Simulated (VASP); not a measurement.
# Mn2SbN3 (R-3m) in VASP: a series of runs, part 2 of 2

VASP 6.6.1.

### 4 Relaxation of cell and atoms, PBE, collinear spin, ferromagnetic start

This run uses another cell than the first one, of 16.60 Å³/atom, 1.167 times its volume.

INCAR

```
SYSTEM = Mn2SbN3
PREC     = Accurate       ! precision mode
ENCUT    = 600            ! plane-wave cutoff, eV
EDIFF    = 1E-6           ! SCF threshold, eV
ISMEAR   = 0              ! smearing method
SIGMA    = 0.15           ! smearing width, eV
LREAL    = .False.        ! projectors in reciprocal space
LASPH    = .True.         ! aspherical terms in the spheres
NELM     = 150            ! most SCF steps
ALGO     = Normal         ! electronic algorithm
ISIF     = 3              ! what is computed and relaxed
LWAVE    = .False.        ! write WAVECAR
LCHARG   = .False.        ! write CHGCAR
ISPIN    = 2              ! spin polarisation
MAGMOM   = 4 4 0 0 0 0    ! initial moments
LORBIT   = 11             ! projections on sites
LMAXMIX  = 4              ! l up to which the mixer works
GGA      = PE             ! functional
IBRION   = 2              ! ionic algorithm
NSW      = 36             ! ionic steps
EDIFFG   = -0.08          ! ionic threshold
```

KPOINTS

```
regular mesh
0
Gamma
  3 3 3
  0 0 0
```

POSCAR

```
Mn2SbN3
1.0
    2.7190429400      1.5698401700      3.8887707500
   -2.7190429400      1.5698401700      3.8887707500
    0.0000000000     -3.1396803400      3.8887707500
Mn Sb N
2 1 3
Direct
    0.7725555100      0.7725555100      0.7725555100
    0.2274444900      0.2274444900      0.2274444900
    0.5000000000      0.5000000000      0.5000000000
    0.0000000000      0.0000000000      0.5000000000
    0.5000000000      0.0000000000      0.0000000000
    0.0000000000      0.5000000000      0.0000000000
```

Potentials or basis: VASP PAW PBE potentials, release 64 (Mn_pv, Sb, N).

Started as:

```console
cat potpaw_PBE.64/Mn_pv/POTCAR potpaw_PBE.64/Sb/POTCAR potpaw_PBE.64/N/POTCAR > POTCAR
mpirun -np 1 vasp_std > vasp.out
```

OUTCAR:

```text
SYSTEM = Mn2SbN3
   PREC = Accurate
   ENCUT = 600
   EDIFF = 1E-6
   ISMEAR = 0
   LREAL = .False.
   LASPH = .True.
   NELM = 150
   ISIF = 3
   ISPIN = 2
   LORBIT = 11
   GGA = PE
   IBRION = 2
   NSW = 36
   EDIFFG = -0.08

 ion  position               nearest neighbor table
   1  0.773  0.773  0.773-   4 1.72   5 1.72   6 1.72   3 3.18   3 3.22   3 3.22   3 3.22
   2  0.227  0.227  0.227-   4 1.72   5 1.72   6 1.72   3 3.18   3 3.22   3 3.22   3 3.22
   3  0.500  0.500  0.500-   5 2.72   6 2.72   5 2.72   6 2.72   4 2.72   4 2.72   1 3.18   2 3.18
                             2 3.22   1 3.22   2 3.22   1 3.22   1 3.22   2 3.22
   4  0.000  0.000  0.500-   1 1.72   2 1.72   3 2.72   3 2.72
   5  0.500  0.000  0.000-   1 1.72   2 1.72   3 2.72   3 2.72
   6  0.000  0.500  0.000-   1 1.72   2 1.72   3 2.72   3 2.72

  LATTYP: Found a trigonal (rhomboedric) cell.
 ALAT       =     4.9980126665
 COS(alpha) =     0.4080739910

  Lattice vectors:

 A1 = (   2.7190429400,   1.5698401700,   3.8887707500)
 A2 = (  -2.7190429400,   1.5698401700,   3.8887707500)
 A3 = (   0.0000000000,  -3.1396803400,   3.8887707500)

Analysis of symmetry for initial positions (statically):
=====================================================================
 Subroutine PRICEL returns:
[... 710 lines left out ...]

  energy  without entropy=      -44.9394579965  energy(sigma->0) =      -44.96626893

[... ionic steps 4 to 12 ...]

--------------------------------------- Ionic step       13  -------------------------------------------

 number of electron      46.0000009 magnetization      -0.0000001

------------------------ aborting loop because EDIFF is reached ----------------------------------------
[... 79 lines left out ...]
 number of electron      46.0000013 magnetization       0.0000002

 number of electron      46.0000013 magnetization      -0.0000000

 Free energy of the ion-electron system (eV)
  ---------------------------------------------------
  ext. energy  EPLUGINS =         0.00000000
  ---------------------------------------------------
  free energy    TOTEN  =       -45.74256520 eV

  energy without entropy =      -45.70172520  energy(sigma->0) =      -45.72214520

 E-fermi :   5.9471     XC(G=0): -10.6793

 val. band max:        5.9137602586   @ k =   0.3333   0.3333   0.3333
 cond. band min:       6.0082273286   @ k =   0.3333   0.3333   0.0000
 fundamental gap:      0.0944670701
 Fermi energy:         5.9470917466

 spin component 1

 k-point     1 :       0.0000    0.0000    0.0000
  band No.  band energies     occupation
      1     -42.9616      1.00000
      2     -42.9616      1.00000
      3     -42.9506      1.00000
      4     -42.9506      1.00000
      5     -42.3101      1.00000
      6     -42.3100      1.00000
[... 433 lines left out ...]
  FREE ENERGIE OF THE ION-ELECTRON SYSTEM (eV)
  ---------------------------------------------------
  free  energy   TOTEN  =       -45.7425652009 eV

  energy  without entropy=      -45.7017251987  energy(sigma->0) =      -45.72214520

 reached required accuracy - stopping structural energy minimisation

 total charge

# of ion       s       p       d       tot
------------------------------------------
    1        0.458   6.530   5.381  12.369
    2        0.458   6.530   5.381  12.369
    3        1.246   0.969   0.050   2.264
    4        1.300   2.355   0.000   3.655
    5        1.300   2.355   0.000   3.655
    6        1.300   2.355   0.000   3.655
--------------------------------------------------
tot          6.061  21.093  10.812  37.966

 magnetization (x)

# of ion       s       p       d       tot
------------------------------------------
    1       -0.000  -0.000  -0.000  -0.000
    2       -0.000  -0.000  -0.000  -0.000
    3        0.000   0.000  -0.000   0.000
    4       -0.000   0.000   0.000   0.000
    5       -0.000   0.000   0.000   0.000
    6       -0.000   0.000   0.000   0.000
--------------------------------------------------
tot          0.000   0.000  -0.000  -0.000
```

CONTCAR:

```text
Mn2SbN3
   1.00000000000000
     2.8231575535691906    1.6299507697898794    3.1044995632552572
    -2.8231575535691906    1.6299507697898794    3.1044995632552572
     0.0000000000000000   -3.2599015395797588    3.1044995632552572
  Mn              Sb              N
     2     1     3
Direct
     0.7786453206698140    0.7786453206698140    0.7786453206698140
     0.2213546793301862    0.2213546793301862    0.2213546793301862
     0.5000000000000000    0.5000000000000000    0.5000000000000000
     0.0000000000000000    0.0000000000000000    0.5000000000000000
     0.5000000000000000    0.0000000000000000    0.0000000000000000
     0.0000000000000000    0.5000000000000000    0.0000000000000000

  0.00000000E+00  0.00000000E+00  0.00000000E+00
  0.00000000E+00  0.00000000E+00  0.00000000E+00
  0.00000000E+00  0.00000000E+00  0.00000000E+00
  0.00000000E+00  0.00000000E+00  0.00000000E+00
  0.00000000E+00  0.00000000E+00  0.00000000E+00
  0.00000000E+00  0.00000000E+00  0.00000000E+00
```

Wall time 6.9 min (1 thread of AMD EPYC 9R45 (Zen 5), shared host); peak memory 0.28 GiB.

Results:

```
Free energy                                           : -45.7426 eV
Relaxed volume                                        : 14.29 Å³/atom
Relaxed cell                                          : a = 4.502 Å, b = 4.502 Å, c = 4.502 Å, α = 77.68°, β = 77.68°, γ = 77.68°
Space group after relaxing (to 0.05 Å)                : R-3m (No. 166)
Energy gained by relaxing                             : 166.0 meV/atom
Ionic steps                                           : 15
Pressure after relaxing                               : -0.7 GPa
Largest force after relaxing                          : 0.064 eV/Å
Band gap on the k mesh                                : zero (filled and empty bands overlap)
Net moment                                            : 0.00 μB per cell
Valence electrons inside the program's atomic spheres : Mn 12.37; Sb 2.26; N 3.65
```

Forces on the atoms (eV/Å):
```
Mn   0.000  0.000  0.064
Mn   0.000  0.000 -0.064
Sb   0.000  0.000  0.000
N    0.000  0.000  0.000
N    0.000  0.000  0.000
N    0.000  0.000  0.000
```

The path:
```
step  energy change (eV)  largest force (eV/Å)  pressure (GPa)  volume (Å³)
   1              0.0000                0.8133           -5.69        99.59
   2             -0.2437                1.4098            5.58        91.27
   3             -0.2464                1.1693            4.17        92.13
   4             -0.4488                1.1541            3.84        90.39
   5             -0.9110                0.6659            4.17        84.76
   6              1.7926                8.2836           31.11        71.54
   7             -0.9370                0.4906            4.48        83.96
   8             -0.9478                0.1981            5.19        82.73
   9             -0.9849                0.3360           -0.76        85.57
  10             -0.9862                0.2535            0.14        85.11
  11             -0.9888                0.1789            0.09        85.25
  12             -0.9920                0.0174           -0.01        85.63
  13             -0.9938                0.0223           -0.35        85.72
  14             -0.9949                0.0814           -0.87        85.85
  15             -0.9959                0.0643           -0.69        85.71
```

Final structure:
```yaml
crystal:
  lattice:
    - [2.82316, 1.62995, 3.10450]
    - [-2.82316, 1.62995, 3.10450]
    - [0.00000, -3.25990, 3.10450]
  atoms:
    - { symbol: Mn, position: [0.77865, 0.77865, 0.77865] }
    - { symbol: Mn, position: [0.22135, 0.22135, 0.22135] }
    - { symbol: Sb, position: [0.50000, 0.50000, 0.50000] }
    - { symbol: N, position: [0.00000, 0.00000, 0.50000] }
    - { symbol: N, position: [0.50000, 0.00000, 0.00000] }
    - { symbol: N, position: [0.00000, 0.50000, 0.00000] }
```

Levels at points of the mesh, in eV from the Fermi level:
Spin up:
| k point | band 19 | band 20 | band 21 | band 22 | band 23 | band 24 | band 25 | band 26 | band 27 | band 28 |
| --- | --- | --- | --- | --- | --- | --- | --- | --- | --- | --- |
| (0.00, 0.00, 0.00) | -1.71 | -1.54 | -1.28 | -1.28 | -1.02 | -1.02 | -0.74 | 1.68 | 1.68 | 2.69 |
Spin down:
| k point | band 21 | band 22 | band 23 | band 24 | band 25 | band 26 |
| --- | --- | --- | --- | --- | --- | --- |
| (0.00, 0.00, 0.00) | -1.28 | -1.28 | -1.02 | -1.02 | -0.74 | 1.68 |

Caveat: the k points lie up to 0.48 Å⁻¹ apart in the final cell; the starting moments collapsed, and a magnetic state may lie lower; spin-orbit coupling is left out, which moves the levels of the heavy elements; the relaxation stopped at a loose force limit of 0.08 eV/Å, so its end isn't a converged minimum.

### 5 Relaxation of cell and atoms, PBE

INCAR

```
PREC = Accurate
ENCUT = 600
EDIFF = 1E-7
ISMEAR = 0
SIGMA = 0.1
LREAL = False
LASPH = True
NELM = 100
ALGO = Normal
ISIF = 3
LWAVE = False
LCHARG = False
GGA = PE
IBRION = 2
NSW = 100
EDIFFG = -0.01
```

KPOINTS

```
Automatic mesh
0
Gamma
  6 6 6
```

POSCAR

```
Mn2SbN3
1.0
    2.8172080557      1.6265158293      3.1038863995
   -2.8172080557      1.6265158293      3.1038863995
    0.0000000000     -3.2530316587      3.1038863995
Mn Sb N
2 1 3
Direct
    0.7788137012      0.7788137012      0.7788137012
    0.2211862988      0.2211862988      0.2211862988
    0.5000000000      0.5000000000      0.5000000000
    0.0000000000      0.0000000000      0.5000000000
    0.5000000000      0.0000000000      0.0000000000
    0.0000000000      0.5000000000      0.0000000000
```

Started as:

```console
cat potpaw_PBE.64/Mn_pv/POTCAR potpaw_PBE.64/Sb/POTCAR potpaw_PBE.64/N/POTCAR > POTCAR
mpirun -np 1 vasp_std > vasp.out
```

Wall time 4.3 min (1 thread of AMD EPYC 9R45 (Zen 5), shared host); peak memory 0.24 GiB.

It converged, with:

| Property | Result |
| --- | --- |
| Free energy | -45.6216 eV |
| Relaxed volume | 14.18 Å³/atom |
| Relaxed cell | a = 4.485 Å, b = 4.485 Å, c = 4.485 Å, α = 78.04°, β = 78.04°, γ = 78.04° |
| Space group after relaxing (to 0.05 Å) | R-3m (No. 166) |
| Energy gained by relaxing | 0.6 meV/atom |
| Ionic steps | 7 |
| Pressure after relaxing | 0.1 GPa |
| Largest force after relaxing | 0.004 eV/Å |
| Band gap on the k mesh | zero (band 23 reaches 6.19 eV, above the bottom of band 24 at 4.98 eV) |

Forces in eV/Å, atoms in the order of the input:
```
Mn   0.000  0.000 -0.004
Mn   0.000  0.000  0.004
Sb   0.000  0.000  0.000
N    0.000  0.000  0.000
N    0.000  0.000  0.000
N    0.000  0.000  0.000
```

Stress tensor (GPa, compression positive):
```
 0.11  0.00  0.00
 0.00  0.11  0.00
 0.00  0.00 -0.03
```

The path:
```csv
step,energy change (eV),largest force (eV/Å),pressure (GPa),volume (Å³)
1,0.0000,0.1964,0.39,85.34
2,-0.0002,0.1646,-1.34,85.76
3,-0.0025,0.0121,-0.50,85.56
4,-0.0035,0.0230,-0.03,85.13
5,-0.0035,0.0266,0.01,85.10
6,-0.0036,0.0192,0.03,85.09
7,-0.0038,0.0044,0.07,85.07
```

Final structure:
```cif
data_structure
_symmetry_space_group_name_H-M 'P 1'
_symmetry_Int_Tables_number 1
_cell_length_a 4.4853
_cell_length_b 4.4853
_cell_length_c 4.4853
_cell_angle_alpha 78.036
_cell_angle_beta 78.036
_cell_angle_gamma 78.036
_cell_volume 85.07
loop_
_atom_site_label
_atom_site_type_symbol
_atom_site_fract_x
_atom_site_fract_y
_atom_site_fract_z
_atom_site_occupancy
Mn1 Mn 0.77850 0.77850 0.77850 1
Mn2 Mn 0.22150 0.22150 0.22150 1
Sb1 Sb 0.50000 0.50000 0.50000 1
N1 N 0.00000 0.00000 0.50000 1
N2 N 0.50000 0.00000 0.00000 1
N3 N 0.00000 0.50000 0.00000 1
```

Levels at points of the mesh, in eV from the Fermi level:
```tsv
k point	band 20	band 21	band 22	band 23	band 24	band 25	band 26	band 27
(0.00, 0.00, 0.00)	-1.47	-1.24	-1.24	-0.99	-0.99	-0.68	1.74	1.74
(0.50, 0.00, 0.00)	-2.61	-0.50	-0.41	-0.25	-0.16	0.92	1.17	1.71
(0.50, 0.50, 0.00)	-2.30	-1.47	-0.70	-0.01	0.32	1.20	1.50	1.93
(0.50, 0.50, 0.50)	-1.23	-1.18	-1.18	-0.37	-0.15	-0.15	1.47	1.47
```

Caveat: spin-orbit coupling is left out, which moves the levels of the heavy elements; the run has no spin polarisation. Spin polarisation is off, so any magnetic state and its effect on volume and gap are missing.
